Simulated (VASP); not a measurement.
# BN in VASP: further runs

Aim: see how the results for BN move with the level of theory and the settings. Levels: PBE+D3(BJ), LDA. Tasks: single point.

All numbers are computed with VASP 6.6.1; they aren't measurements. Logs are shortened: lines on timing, memory, paths and dates and some standing lists are left out, and cuts for length are marked.

**1. The cell of the first run**

The cell holds a slab with vacuum, 12 atoms: a = 2.508 Å, b = 3.982 Å, c = 24.700 Å, α = 90.00°, β = 90.00°, γ = 90.00°.

**2. Single point, PBE+D3(BJ)**

File INCAR:

```
PREC     = Accurate       # precision mode
ENCUT    = 520            # plane-wave cutoff, eV
EDIFF    = 1E-6           # SCF threshold, eV
ISMEAR   = 0              # smearing method
SIGMA    = 0.05           # smearing width, eV
LREAL    = False          # projectors in reciprocal space
LASPH    = True           # aspherical terms in the spheres
NELM     = 60             # most SCF steps
ALGO     = Normal         # electronic algorithm
ISIF     = 2              # what is computed and relaxed
LWAVE    = False          # write WAVECAR
LCHARG   = True           # write CHGCAR
LDIPOL   = True         
IDIPOL   = 3            
DIPOL    = 0.5 0.5 0.500
GGA      = PE             # functional
IVDW     = 12             # dispersion correction
LELF     = True           # ELF
LVHAR    = True         
LVACPOTAV= True         
NBANDS   = 36             # bands
```

File KPOINTS:

```
regular mesh
0
Gamma
  11 7 1
```

File POSCAR:

```
BN
1.0
    2.5076849336      0.0000000000      0.0000000000
    0.0000000000      3.9819559146      0.0000000000
    0.0000000000      0.0000000000     24.7001380901
B N
6 6
Direct
    0.5000000000      0.7228510041      0.3053366893
    0.0000000000      0.4194804622      0.3791742244
    0.5000000000      0.1192966123      0.4524460116
    0.0000000000      0.8120156341      0.5250502325
    0.5000000000      0.5025320869      0.5975876091
    0.0000000000      0.1934559428      0.6716931120
    0.0000000000      0.6246206551      0.3289947241
    0.5000000000      0.3220793430      0.4029548742
    0.0000000000      0.0178762893      0.4759249741
    0.5000000000      0.7092065915      0.5483330426
    0.0000000000      0.4018155903      0.6204570539
    0.5000000000      0.1016141124      0.6920474521
```

Potentials or basis: VASP PAW PBE potentials, release 64 (B, N).

Command:

```console
$ cat potpaw_PBE.64/B/POTCAR potpaw_PBE.64/N/POTCAR > POTCAR
$ mpirun -np 1 vasp_std > vasp.out
```

OUTCAR:

```text
PREC = Accurate
   ENCUT = 520
   EDIFF = 1E-6
   ISMEAR = 0
   LREAL = False
   LASPH = True
   NELM = 60
   ISIF = 2
   GGA = PE
   IVDW = 12
 IVDW          = 12

 ion  position               nearest neighbor table
   1  0.500  0.723  0.305-   7 1.44   7 1.44
   2  0.000  0.419  0.379-   8 1.44   8 1.44   7 1.48
   3  0.500  0.119  0.452-   9 1.44   9 1.44   8 1.47
   4  0.000  0.812  0.525-  10 1.44  10 1.44   9 1.46
   5  0.500  0.503  0.598-  11 1.43  11 1.43  10 1.47
   6  0.000  0.193  0.672-  12 1.40  12 1.40  11 1.51
   7  0.000  0.625  0.329-   1 1.44   1 1.44   2 1.48
   8  0.500  0.322  0.403-   2 1.44   2 1.44   3 1.47
   9  0.000  0.018  0.476-   3 1.44   3 1.44   4 1.46
  10  0.500  0.709  0.548-   4 1.44   4 1.44   5 1.47
  11  0.000  0.402  0.620-   5 1.43   5 1.43   6 1.51
  12  0.500  0.102  0.692-   6 1.40   6 1.40

  LATTYP: Found a simple orthorhombic cell.
 ALAT       =     2.5076849336
 B/A-ratio  =     1.5879011997
 C/A-ratio  =     9.8497772823

  Lattice vectors:

 A1 = (   2.5076849336,   0.0000000000,   0.0000000000)
 A2 = (   0.0000000000,   3.9819559146,   0.0000000000)
 A3 = (   0.0000000000,   0.0000000000,  24.7001380901)

Analysis of symmetry for initial positions (statically):
=====================================================================
 Subroutine PRICEL returns:
 Original cell was already a primitive cell.

 Routine SETGRP: Setting up the symmetry group for a
 simple orthorhombic supercell.

 Subroutine GETGRP returns: Found  2 space group operations
 (whereof  2 operations were pure point group operations)
 out of a pool of  8 trial point group operations.

The static configuration has the point symmetry C_1h.

Analysis of symmetry for dynamics (positions and initial velocities):
=====================================================================
 Subroutine PRICEL returns:
 Original cell was already a primitive cell.

 Routine SETGRP: Setting up the symmetry group for a
 simple orthorhombic supercell.

 Subroutine GETGRP returns: Found  2 space group operations
 (whereof  2 operations were pure point group operations)
 out of a pool of  8 trial point group operations.

The dynamic configuration has the point symmetry C_1h.

 Subroutine INISYM returns: Found  2 space group operations
 (whereof  2 operations are pure point group operations),
 and found     1 'primitive' translations

----------------------------------------------------------------------------------------

                                     Primitive cell

  volume of cell :     246.6430

  direct lattice vectors                    reciprocal lattice vectors
     2.507684934  0.000000000  0.000000000     0.398774179  0.000000000  0.000000000
     0.000000000  3.981955915  0.000000000     0.000000000  0.251132866  0.000000000
     0.000000000  0.000000000 24.700138090     0.000000000  0.000000000  0.040485604

  length of vectors
     2.507684934  3.981955915 24.700138090     0.398774179  0.251132866  0.040485604

  position of ions in fractional coordinates (direct lattice)
     0.500000000  0.722851004  0.305336689
     0.000000000  0.419480462  0.379174224
     0.500000000  0.119296612  0.452446012
     0.000000000  0.812015634  0.525050233
     0.500000000  0.502532087  0.597587609
     0.000000000  0.193455943  0.671693112
     0.000000000  0.624620655  0.328994724
     0.500000000  0.322079343  0.402954874
     0.000000000  0.017876289  0.475924974
     0.500000000  0.709206591  0.548333043
     0.000000000  0.401815590  0.620457054
     0.500000000  0.101614112  0.692047452

  ion indices of the primitive-cell ions
   primitive index   ion index
                 1           1
                 2           2
                 3           3
                 4           4
                 5           5
                 6           6
                 7           7
                 8           8
                 9           9
                10          10
                11          11
                12          12

----------------------------------------------------------------------------------------

 KPOINTS: regular mesh

Automatic generation of k-mesh.
 Grid dimensions read from file:
 generate k-points for:   11    7    1

 Generating k-lattice:

  Cartesian coordinates                     Fractional coordinates (reciprocal lattice)
     0.036252198  0.000000000  0.000000000     0.090909091  0.000000000  0.000000000
     0.000000000  0.035876124  0.000000000     0.000000000  0.142857143  0.000000000
     0.000000000  0.000000000  0.040485604     0.000000000  0.000000000  1.000000000

  Length of vectors
     0.036252198  0.035876124  0.040485604

  Shift w.r.t. Gamma in fractional coordinates (k-lattice)
     0.000000000  0.000000000  0.000000000

 Subroutine IBZKPT returns following result:
 ===========================================

 Found     24 irreducible k-points:

 Following reciprocal coordinates:
            Coordinates               Weight
  0.000000  0.000000  0.000000      1.000000
  0.090909  0.000000  0.000000      2.000000
  0.181818  0.000000  0.000000      2.000000
  0.272727  0.000000  0.000000      2.000000
  0.363636  0.000000  0.000000      2.000000
  0.454545  0.000000  0.000000      2.000000
[... 16 lines left out ...]
  0.363636  0.428571  0.000000      4.000000
  0.454545  0.428571  0.000000      4.000000
   k-points           NKPTS =     24   k-points in BZ     NKDIM =     24   number of bands    NBANDS=     36
   number of dos      NEDOS =    301   number of ions     NIONS =     12
   total plane-waves  NPLWV = 115200
   dimension x,y,z NGX =    20 NGY =   30 NGZ =  192
   dimension x,y,z NGXF=    40 NGYF=   60 NGZF=  384
   ions per type =               6   6
   NGX,Y,Z   is equivalent  to a cutoff of  13.26, 12.52, 12.92 a.u.
   NGXF,Y,Z  is equivalent  to a cutoff of  26.52, 25.05, 25.85 a.u.
 SYSTEM =  unknown system
   PREC   = accura    normal or accurate (medium, high low for compatibility)
   ISTART =      0    job   : 0-new  1-cont  2-samecut
   ICHARG =      2    charge: 1-file 2-atom 10-const
   ISPIN  =      1    spin polarized calculation?
   LNONCOLLINEAR =      F non collinear calculations
   LSORBIT =      F    spin-orbit coupling
   LASPH  =      T    aspherical Exc in radial PAW
   ENCUT  =  520.0 eV  38.22 Ry    6.18 a.u.   4.66  7.40 45.93*2*pi/ulx,y,z
   NELM   =     60;   NELMIN=  2; NELMDL= -5     # of ELM steps
   EDIFF  = 0.1E-05   stopping-criterion for ELM
   LREAL  =      F    real-space projection
   EDIFFG = 0.1E-04   stopping-criterion for IOM
   NSW    =      0    number of steps for IOM
   IBRION =     -1    ionic relax: 0-MD 1-quasi-New 2-CG
   NFREE  =      0    steps in history (QN), initial steepest desc. (CG)
   ISIF   =      2    stress and relaxation
   ISYM   =      2    0-nonsym 1-usesym 2-fastsym
   POTIM  = 0.5000    time-step for ionic-motion
   TEBEG  =    0.0;   TEEND  =   0.0 temperature during run
   PSTRESS=    0.0 pullay stress
   NELECT =      48.0000    total number of electrons
   NUPDOWN=      -1.0000    fix difference up-down
   EMIN   =  10.00;   EMAX   =-10.00  energy-range for DOS
   EFERMI =   0.00;   METHOD = LEGACY
   ISMEAR =     0;   SIGMA  =   0.05  broadening in eV -4-tet -1-fermi 0-gaus
   EFERMI_NEDOS =   21; number of points for ismear=-14 and -15
   IALGO  =     38    algorithm
   IMIX   =      4    mixing-type and parameters
     AMIX     =   0.40;   BMIX     =  1.00
     AMIX_MAG =   1.60;   BMIX_MAG =  1.00
  volume/ion in A,a.u.               =      20.55       138.70
  Fermi-wavevector in a.u.,A,eV,Ry     =   0.948707  1.792797 12.245867  0.900046
  Thomas-Fermi vector in A             =   2.076921
   LORBIT       =      0    0 simple, 1 ext, 2 COOP (PROOUT), +10 PAW based schemes
   GGA     = PE    functional components
   LHFCALC =     F    Hartree Fock is set to
   AEXX    =    0.0000 exact exchange contribution
   IVDW    =    12    specifies the selected vdW correction
   LEPSILON=     F    determine dielectric tensor
   LRPA    =     F    only Hartree local field effects (RPA)
 non-spin polarized calculation
 Gauss-broadening in eV      SIGMA  =   0.05
  energy-cutoff  :      520.00
  volume of cell :      246.64
 maximum number of plane-waves:      6680
 NGX is ok and might be reduce to    20

 dipolmoment           0.000000      0.000000     -0.127005 electrons x Angstroem

 number of electron      48.0000008 magnetization

 dipolmoment           0.000000      0.000000      0.120931 electrons x Angstroem

 Free energy of the ion-electron system (eV)
  ---------------------------------------------------
  ext. energy  EPLUGINS =         0.00000000
  ---------------------------------------------------
  free energy    TOTEN  =       -98.94042492 eV

  energy without entropy =      -98.92807878  energy(sigma->0) =      -98.93425185

 E-fermi :  -1.9895     XC(G=0):  -5.1409

 val. band max:       -1.9976728713   @ k =   0.0909   0.4286   0.0000
 cond. band min:      -1.9781959457   @ k =   0.4545   0.4286   0.0000
 fundamental gap:      0.0194769255
 Fermi energy:        -1.9894924263

 k-point     1 :       0.0000    0.0000    0.0000
  band No.  band energies     occupation
      1     -21.5247      2.00000
      2     -20.6571      2.00000
      3     -19.9267      2.00000
      4     -19.1612      2.00000
      5     -18.2409      2.00000
      6     -16.5592      2.00000
[... 28 lines left out ...]
     35       5.9477      0.00000
     36       6.0677      0.00000
[... 866 lines left out ...]
      6     -15.9686      2.00000
[... 28 lines left out ...]
     35       8.0649      0.00000
     36       8.6542      0.00000

------------------------ aborting loop because EDIFF is reached ----------------------------------------

 Edisp (eV)   -1.45474

 E8    (eV) :    -0.4388

  FORCE on cell =-STRESS in cart. coord.  units (eV):
  Direction    XX          YY          ZZ          XY          YZ          ZX
  --------------------------------------------------------------------------------------
  -------------------------------------------------------------------------------------
  Total      -0.93129     0.07033     0.02792     0.00000    -0.07881     0.00000
  in kB      -6.04962     0.45687     0.18135     0.00000    -0.51195     0.00000
  external pressure =       -1.80 kB  Pullay stress =        0.00 kB

 VOLUME and BASIS-vectors are now :
 -----------------------------------------------------------------------------
  energy-cutoff  :      520.00
  volume of cell :      246.64
      direct lattice vectors                 reciprocal lattice vectors
     2.507684934  0.000000000  0.000000000     0.398774179  0.000000000  0.000000000
     0.000000000  3.981955915  0.000000000     0.000000000  0.251132866  0.000000000
     0.000000000  0.000000000 24.700138090     0.000000000  0.000000000  0.040485604

 POSITION                                       TOTAL-FORCE (eV/Angst)
 -----------------------------------------------------------------------------------
      1.25384      2.87836      7.54186         0.000000      0.004826     -0.003813
      0.00000      1.67035      9.36566         0.000000      0.003324     -0.004791
      1.25384      0.47503     11.17548         0.000000     -0.003633      0.006656
      0.00000      3.23341     12.96881         0.000000     -0.002169      0.000767
      1.25384      2.00106     14.76050         0.000000      0.003939     -0.008037
      0.00000      0.77033     16.59091         0.000000     -0.018505      0.020578
      0.00000      2.48721      8.12622         0.000000      0.002028     -0.007075
      1.25384      1.28251      9.95304         0.000000      0.003967     -0.008432
      0.00000      0.07118     11.75541         0.000000     -0.002450      0.002805
      1.25384      2.82403     13.54390         0.000000     -0.001100      0.005009
      0.00000      1.60001     15.32537         0.000000      0.004182     -0.000826
      1.25384      0.40462     17.09367         0.000000      0.005591     -0.002840
 -----------------------------------------------------------------------------------
    total drift:                                0.000000     -0.000244      0.000593

  FREE ENERGIE OF THE ION-ELECTRON SYSTEM (eV)
  ---------------------------------------------------
  free  energy   TOTEN  =      -100.3951635735 eV

  energy  without entropy=     -100.3828174286  energy(sigma->0) =     -100.38899050

 vacuum level on the upper side and lower side of the slab         5.468         3.277
```

Wall time 9.7 min (1 thread of Intel Xeon Platinum 8259CL at 2.50GHz (Skylake/Cascade Lake), shared host); peak memory 0.42 GiB.

What came out:

* Free energy: -100.3952 eV
* Largest force: 0.028 eV/Å
* Band gap on the k mesh: zero (bands 24 and 25 overlap by 0.35 eV)
* Dispersion energy per atom: -0.121 eV

Forces in eV/Å, atoms in the order of the input:
```
B    0.000  0.005 -0.004
B    0.000  0.003 -0.005
B    0.000 -0.004  0.007
B    0.000 -0.002  0.001
B    0.000  0.004 -0.008
B    0.000 -0.019  0.021
N    0.000  0.002 -0.007
N    0.000  0.004 -0.008
N    0.000 -0.002  0.003
N    0.000 -0.001  0.005
N    0.000  0.004 -0.001
N    0.000  0.006 -0.003
```

Levels at points of the mesh, in eV from the Fermi level:
```csv
k point,band 21,band 22,band 23,band 24,band 25,band 26,band 27,band 28
"(0.00, 0.00, 0.00)",-3.30,-2.56,-2.38,-0.50,0.02,2.56,4.11,4.51
```

**3. Single point, LDA**

File INCAR:

```
SYSTEM = BN
PREC = Accurate
ENCUT = 520
EDIFF = 1E-6
ISMEAR = 0
SIGMA = 0.05
LREAL = .False.
LASPH = .True.
NELM = 60
ALGO = Normal
ISIF = 2
LWAVE = .False.
LCHARG = .False.
LDIPOL = .True.
IDIPOL = 3
DIPOL = 0.5 0.5 0.500
NBANDS = 36
```

File KPOINTS:

```
Automatic mesh
0
Gamma
  11 7 1
  0 0 0
```

File POSCAR:

```
BN
1.0
    2.5076849336      0.0000000000      0.0000000000
    0.0000000000      3.9819559146      0.0000000000
    0.0000000000      0.0000000000     24.7001380901
B N
6 6
Direct
    0.5000000000      0.7032766568      0.3036420271
    0.0000000000      0.4066167239      0.3772812493
    0.5000000000      0.1099567910      0.4509204715
    0.0000000000      0.8132968581      0.5245596937
    0.5000000000      0.5166369253      0.5981989159
    0.0000000000      0.2199769924      0.6718381380
    0.0000000000      0.6044970617      0.3281618620
    0.5000000000      0.3078371288      0.4018010841
    0.0000000000      0.0111771959      0.4754403063
    0.5000000000      0.7145172630      0.5490795285
    0.0000000000      0.4178573301      0.6227187507
    0.5000000000      0.1211973972      0.6963579729
```

Potentials or basis: VASP PAW LDA potentials, release 64 (B, N).

Command:

```console
$ cat potpaw_LDA.64/B/POTCAR potpaw_LDA.64/N/POTCAR > POTCAR
$ mpirun -np 1 vasp_std > vasp.out
```

It took 13 min on 1 thread of Intel Xeon Platinum 8259CL at 2.50GHz (Skylake/Cascade Lake), shared host; peak memory 0.35 GiB.

The run converged. Its results:

```
Free energy            : -108.5028 eV
Largest force          : 2.653 eV/Å
Band gap on the k mesh : zero (bands 24 and 25 overlap by 0.50 eV)
```

Forces on the atoms (eV/Å):
```
B    0.000 -0.256  0.483
B    0.000 -0.584  0.884
B    0.000 -0.226  0.548
B    0.000 -0.228  0.537
B    0.000 -0.271  0.662
B    0.000 -1.236  2.347
N    0.000  0.515 -0.811
N    0.000  0.297 -0.534
N    0.000  0.230 -0.538
N    0.000  0.255 -0.574
N    0.000  0.661 -1.273
N    0.000  0.844 -1.732
```

Levels at points of the mesh, in eV from the Fermi level:
| k point | band 21 | band 22 | band 23 | band 24 | band 25 | band 26 | band 27 | band 28 |
| --- | --- | --- | --- | --- | --- | --- | --- | --- |
| (0.00, 0.00, 0.00) | -3.05 | -2.13 | -1.79 | -0.55 | -0.02 | 2.30 | 3.76 | 4.16 |
